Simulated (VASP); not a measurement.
# Hf (Im-3m) in VASP: notebook

The runs below take Hf through single point, relaxation of cell and atoms, with LDA.

Program: VASP 6.6.1. These are calculated values, not measurements. Logs are shortened: lines on timing, memory, paths and dates and some standing lists are left out, and cuts for length are marked.

### Step 1. The cell of the first run

Symmetry: Im-3m, No. 229, cubic system. The conventional cell has a = 3.056 Å, b = 3.056 Å, c = 3.056 Å, α = 90.00°, β = 90.00°, γ = 90.00°. Hf (site symmetry m-3m) has 14 Hf at 2.65 to 3.06 Å within 3.5 Å.

This isn't the form of Hf at room conditions, which is hcp.

### Step 2. Single point, LDA

INCAR

```
PREC = Accurate
ENCUT = 500
EDIFF = 1E-6
ISMEAR = 0
SIGMA = 0.1
LREAL = False
LASPH = True
NELM = 120
ALGO = Normal
ISIF = 2
LWAVE = False
LCHARG = False
GGA = CA
NBANDS = 11
GGA_COMPAT = False
```

KPOINTS

```
Automatic mesh
0
Gamma
  18 18 18
```

POSCAR

```
Hf
1.0
   -1.5278103561      1.5278103561      1.5278103561
    1.5278103561     -1.5278103561      1.5278103561
    1.5278103561      1.5278103561     -1.5278103561
Hf
1
Direct
    0.0000000000      0.0000000000      0.0000000000
```

Potentials or basis: VASP PAW LDA potentials, release 64 (Hf_pv).

Command:

```sh
> cat potpaw_LDA.64/Hf_pv/POTCAR > POTCAR
> mpirun -np 1 vasp_std > vasp.out
```

OUTCAR:

```text
PREC = Accurate
   ENCUT = 500
   EDIFF = 1E-6
   ISMEAR = 0
   LREAL = False
   LASPH = True
   NELM = 120
   ISIF = 2
   GGA = CA

 ion  position               nearest neighbor table
   1  0.000  0.000  0.000-

  LATTYP: Found a body centered cubic cell.
 ALAT       =     3.0556207122

  Lattice vectors:

 A1 = (  -1.5278103561,   1.5278103561,   1.5278103561)
 A2 = (   1.5278103561,  -1.5278103561,   1.5278103561)
 A3 = (   1.5278103561,   1.5278103561,  -1.5278103561)

Analysis of symmetry for initial positions (statically):
=====================================================================
 Subroutine PRICEL returns:
 Original cell was already a primitive cell.

 Routine SETGRP: Setting up the symmetry group for a
 body centered cubic supercell.

 Subroutine GETGRP returns: Found 48 space group operations
 (whereof 48 operations were pure point group operations)
 out of a pool of 48 trial point group operations.

The static configuration has the point symmetry O_h .

Analysis of symmetry for dynamics (positions and initial velocities):
=====================================================================
 Subroutine PRICEL returns:
 Original cell was already a primitive cell.

 Routine SETGRP: Setting up the symmetry group for a
 body centered cubic supercell.

 Subroutine GETGRP returns: Found 48 space group operations
 (whereof 48 operations were pure point group operations)
 out of a pool of 48 trial point group operations.

The dynamic configuration has the point symmetry O_h .

 Subroutine INISYM returns: Found 48 space group operations
 (whereof 48 operations are pure point group operations),
 and found     1 'primitive' translations

----------------------------------------------------------------------------------------

                                     Primitive cell

  volume of cell :      14.2649

  direct lattice vectors                    reciprocal lattice vectors
    -1.527810356  1.527810356  1.527810356     0.000000000  0.327265749  0.327265749
     1.527810356 -1.527810356  1.527810356     0.327265749  0.000000000  0.327265749
     1.527810356  1.527810356 -1.527810356     0.327265749  0.327265749  0.000000000

  length of vectors
     2.646245161  2.646245161  2.646245161     0.462823660  0.462823660  0.462823660

  position of ions in fractional coordinates (direct lattice)
     0.000000000  0.000000000  0.000000000

  ion indices of the primitive-cell ions
   primitive index   ion index
                 1           1

----------------------------------------------------------------------------------------

 KPOINTS: Automatic mesh

Automatic generation of k-mesh.
 Grid dimensions read from file:
 generate k-points for:   18   18   18

 Generating k-lattice:

  Cartesian coordinates                     Fractional coordinates (reciprocal lattice)
     0.000000000  0.018181430  0.018181430     0.055555556  0.000000000  0.000000000
     0.018181430  0.000000000  0.018181430     0.000000000  0.055555556  0.000000000
     0.018181430  0.018181430  0.000000000     0.000000000  0.000000000  0.055555556

  Length of vectors
     0.025712426  0.025712426  0.025712426

  Shift w.r.t. Gamma in fractional coordinates (k-lattice)
     0.000000000  0.000000000  0.000000000

 Subroutine IBZKPT returns following result:
 ===========================================

 Found    195 irreducible k-points:

 Following reciprocal coordinates:
            Coordinates               Weight
  0.000000  0.000000  0.000000      1.000000
  0.055556  0.000000  0.000000     12.000000
  0.111111  0.000000  0.000000     12.000000
  0.166667  0.000000  0.000000     12.000000
  0.222222  0.000000  0.000000     12.000000
  0.277778  0.000000  0.000000     12.000000
[... 16 lines left out ...]
  0.333333  0.111111  0.000000     48.000000
  0.388889  0.111111  0.000000     48.000000
 [... further k-points ...]
   k-points           NKPTS =    195   k-points in BZ     NKDIM =    195   number of bands    NBANDS=     11
   number of dos      NEDOS =    301   number of ions     NIONS =      1
   total plane-waves  NPLWV =   8000
   dimension x,y,z NGX =    20 NGY =   20 NGZ =   20
   dimension x,y,z NGXF=    40 NGYF=   40 NGZF=   40
   ions per type =               1
   NGX,Y,Z   is equivalent  to a cutoff of  12.56, 12.56, 12.56 a.u.
   NGXF,Y,Z  is equivalent  to a cutoff of  25.13, 25.13, 25.13 a.u.
 SYSTEM =  unknown system
   PREC   = accura    normal or accurate (medium, high low for compatibility)
   ISTART =      0    job   : 0-new  1-cont  2-samecut
   ICHARG =      2    charge: 1-file 2-atom 10-const
   ISPIN  =      1    spin polarized calculation?
   LNONCOLLINEAR =      F non collinear calculations
   LSORBIT =      F    spin-orbit coupling
   LASPH  =      T    aspherical Exc in radial PAW
   ENCUT  =  500.0 eV  36.75 Ry    6.06 a.u.   4.82  4.82  4.82*2*pi/ulx,y,z
   NELM   =    120;   NELMIN=  2; NELMDL= -5     # of ELM steps
   EDIFF  = 0.1E-05   stopping-criterion for ELM
   LREAL  =      F    real-space projection
   EDIFFG = 0.1E-04   stopping-criterion for IOM
   NSW    =      0    number of steps for IOM
   IBRION =     -1    ionic relax: 0-MD 1-quasi-New 2-CG
   NFREE  =      0    steps in history (QN), initial steepest desc. (CG)
   ISIF   =      2    stress and relaxation
   ISYM   =      2    0-nonsym 1-usesym 2-fastsym
   POTIM  = 0.5000    time-step for ionic-motion
   TEBEG  =    0.0;   TEEND  =   0.0 temperature during run
   PSTRESS=    0.0 pullay stress
   NELECT =      10.0000    total number of electrons
   NUPDOWN=      -1.0000    fix difference up-down
   EMIN   =  10.00;   EMAX   =-10.00  energy-range for DOS
   EFERMI =   0.00;   METHOD = LEGACY
   ISMEAR =     0;   SIGMA  =   0.10  broadening in eV -4-tet -1-fermi 0-gaus
   EFERMI_NEDOS =   21; number of points for ismear=-14 and -15
   IALGO  =     38    algorithm
   IMIX   =      4    mixing-type and parameters
     AMIX     =   0.40;   BMIX     =  1.00
     AMIX_MAG =   1.60;   BMIX_MAG =  1.00
  volume/ion in A,a.u.               =      14.26        96.26
  Fermi-wavevector in a.u.,A,eV,Ry     =   1.454293  2.748216 28.775907  2.114969
  Thomas-Fermi vector in A             =   2.571461
   LORBIT       =      0    0 simple, 1 ext, 2 COOP (PROOUT), +10 PAW based schemes
   GGA     = CA    functional components
   LHFCALC =     F    Hartree Fock is set to
   AEXX    =    0.0000 exact exchange contribution
   IVDW    =     0    specifies the selected vdW correction
   LEPSILON=     F    determine dielectric tensor
   LRPA    =     F    only Hartree local field effects (RPA)
 non-spin polarized calculation
 Gauss-broadening in eV      SIGMA  =   0.10
  energy-cutoff  :      500.00
  volume of cell :       14.26
 maximum number of plane-waves:       376
   NGX =  9   NGY =  9   NGZ =  9

 number of electron      10.0000000 magnetization

 number of electron       9.9999998 magnetization

 Free energy of the ion-electron system (eV)
  ---------------------------------------------------
  ext. energy  EPLUGINS =         0.00000000
  ---------------------------------------------------
  free energy    TOTEN  =        -9.45701130 eV

  energy without entropy =       -9.45426609  energy(sigma->0) =       -9.45563870

 E-fermi :   8.0466     XC(G=0): -13.6814

 val. band max:        8.0422000540   @ k =   0.2222   0.1111   0.0556
 cond. band min:       8.0924787119   @ k =   0.5000   0.5000   0.1667
 fundamental gap:      0.0502786579
 Fermi energy:         8.0465725465

 k-point     1 :       0.0000    0.0000    0.0000
  band No.  band energies     occupation
      1     -19.8805      2.00000
      2     -19.8805      2.00000
      3     -19.8805      2.00000
      4       0.0926      2.00000
      5       9.6452      0.00000
      6       9.6452      0.00000
      7       9.6452      0.00000
      8      13.9567      0.00000
      9      13.9567      0.00000
     10      21.7517      0.00000
     11      23.7279      0.00000

 k-point     2 :       0.0556    0.0000    0.0000
  band No.  band energies     occupation
      1     -19.9995      2.00000
      2     -19.9127      2.00000
      3     -19.8823      2.00000
      4       0.3051      2.00000
      5       9.4971      0.00000
      6       9.6006      0.00000
      7       9.8463      0.00000
      8      13.6739      0.00000
      9      13.9424      0.00000
     10      21.7516      0.00000
     11      23.9426      0.00000

 k-point     3 :       0.1111    0.0000    0.0000
  band No.  band energies     occupation
      1     -20.3316      2.00000
      2     -20.0042      2.00000
      3     -19.8874      2.00000
      4       0.8997      2.00000
      5       9.0981      0.00000
      6       9.4139      0.00000
      7      10.4426      0.00000
      8      13.1600      0.00000
      9      13.9210      0.00000
     10      21.7512      0.00000
     11      24.5255      0.00000

 k-point     4 :       0.1667    0.0000    0.0000
  band No.  band energies     occupation
      1     -20.8136      2.00000
      2     -20.1415      2.00000
      3     -19.8953      2.00000
      4       1.7471      2.00000
      5       8.5507      0.00000
      6       9.0404      0.00000
      7      11.4127      0.00000
      8      12.9226      0.00000
      9      13.9419      0.00000
     10      21.7505      0.00000
     11      25.2556      0.00000

 k-point     5 :       0.2222    0.0000    0.0000
  band No.  band energies     occupation
      1     -21.3673      2.00000
      2     -20.3055      2.00000
      3     -19.9051      2.00000
      4       2.6177      2.00000
      5       7.9583      1.78792
      6       8.7007      0.00000
      7      12.7225      0.00000
      8      13.0951      0.00000
      9      14.0554      0.00000
     10      21.7493      0.00000
     11      25.6033      0.00000
[... 211 lines left out ...]
 k-point    21 :       0.2222    0.1111    0.0000
  band No.  band energies     occupation
      1     -21.9803      2.00000
      2     -20.5321      2.00000
      3     -20.0466      2.00000
      4       3.7442      2.00000
      5       7.4014      2.00000
      6       8.2248      0.01170
      7      12.7902      0.00000
      8      15.1072      0.00000
      9      15.1945      0.00000
     10      21.7464      0.00000
     11      25.4027      0.00000

 k-point    22 :       0.2778    0.1111    0.0000
  band No.  band energies     occupation
      1     -22.3948      2.00000
      2     -20.7237      2.00000
      3     -20.0636      2.00000
      4       3.9087      2.00000
      5       7.0011      2.00000
      6       8.8487      0.00000
      7      13.3193      0.00000
      8      15.3976      0.00000
      9      16.9860      0.00000
     10      21.7426      0.00000
     11      24.1991      0.00000

 k-point    23 :       0.3333    0.1111    0.0000
  band No.  band energies     occupation
      1     -22.7186      2.00000
      2     -20.8783      2.00000
      3     -20.0764      2.00000
      4       3.7712      2.00000
      5       6.7092      2.00000
      6       9.8516      0.00000
      7      13.8226      0.00000
      8      15.6622      0.00000
      9      18.7760      0.00000
     10      21.7373      0.00000
     11      23.2709      0.00000

 k-point    24 :       0.3889    0.1111    0.0000
  band No.  band energies     occupation
      1     -22.9240      2.00000
      2     -20.9781      2.00000
      3     -20.0845      2.00000
      4       3.6020      2.00000
      5       6.5302      2.00000
      6      10.8080      0.00000
      7      13.9471      0.00000
      8      16.0475      0.00000
      9      20.3085      0.00000
     10      21.7315      0.00000
     11      22.6433      0.00000

 [... further k-points ...]

------------------------ aborting loop because EDIFF is reached ----------------------------------------

  FORCE on cell =-STRESS in cart. coord.  units (eV):
  Direction    XX          YY          ZZ          XY          YZ          ZX
  --------------------------------------------------------------------------------------
  -------------------------------------------------------------------------------------
  Total        6.7080840      6.7080840      6.7080840      0.0000000      0.0000000      0.0000000
  in kB      753.4262271    753.4262271    753.4262271      0.0000000      0.0000000      0.0000000
  external PRESSURE =     753.4262271 kB  Pullay stress =       0.0000000 kB

 VOLUME and BASIS-vectors are now :
 -----------------------------------------------------------------------------
  energy-cutoff  :      500.00
  volume of cell :       14.26
      direct lattice vectors                 reciprocal lattice vectors
    -1.527810356  1.527810356  1.527810356     0.000000000  0.327265749  0.327265749
     1.527810356 -1.527810356  1.527810356     0.327265749  0.000000000  0.327265749
     1.527810356  1.527810356 -1.527810356     0.327265749  0.327265749  0.000000000

 POSITION                                       TOTAL-FORCE (eV/Angst)
 -----------------------------------------------------------------------------------
      0.00000      0.00000      0.00000        -0.000000      0.000000      0.000000
 -----------------------------------------------------------------------------------
    total drift:                                0.000000     -0.000000      0.000000

  FREE ENERGIE OF THE ION-ELECTRON SYSTEM (eV)
  ---------------------------------------------------
  free  energy   TOTEN  =        -9.4570113003 eV

  energy  without entropy=       -9.4542660899  energy(sigma->0) =       -9.45563870
```

It took 21 s on 1 thread of Intel Xeon 8481C, shared host; peak memory 0.14 GiB.

What came out:

```yaml
Free_energy: -9.4570 eV
Pressure: 75.3 GPa
Band_gap_on_the_k_mesh: zero (bands 5 and 6 overlap by 2.86 eV)
```

Caveat: the cell stands under pressure; spin-orbit coupling is left out, which moves the levels of the heavy elements.

(Part 1 of 3 ends here.)

The gap in the log of VASP goes by the Fermi energy; the results here count the filled bands.